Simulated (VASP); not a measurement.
Crystal: CeO.

```xyz
2
Lattice="0.0000 2.4260 2.4260 2.4260 0.0000 2.4260 2.4260 2.4260 0.0000" Properties=species:S:1:pos:R:3 pbc="T T T"
Ce    2.4260    2.4260    2.4260
O     0.0000    0.0000    0.0000
```

Base run:

```yaml
Program: VASP 6.6.1
Functional: LDA
Potentials_or_basis: VASP PAW LDA potentials, release 64 (Ce, O)
Cutoff: 600 eV
k_mesh: 7 × 7 × 7
Occupations: gaussian, width 0.05 eV
Spin: collinear spin, ferromagnetic start
Starting_moments: "[1.0, 0.0] μB"
Hubbard_terms: Ce f U = 2.0 eV
```

Its results: pressure 5.2 GPa; net moment 0.13 μB per cell.

Q: The run is repeated on the same cell with these changes: spin from collinear spin, ferromagnetic start to collinear spin; moments at the start from [1.0, 0.0] to [0.14, -0.01]. What comes out?

A: Pressure 5.1 GPa; net moment 0.00 μB per cell.

Caveats: the magnetic or orbital state may not be the lowest; the cell stands under pressure.

Of two timed runs behind this (LDA+U single point; inputs of 2 atoms), the shorter took 40 s of wall time and the longer 48 s, on one MPI rank of Intel Xeon (Emerald Rapids) or Intel Xeon 8481C. Launch command: `mpirun -np 1 vasp_std > vasp.out`. The hosts were shared with other jobs.
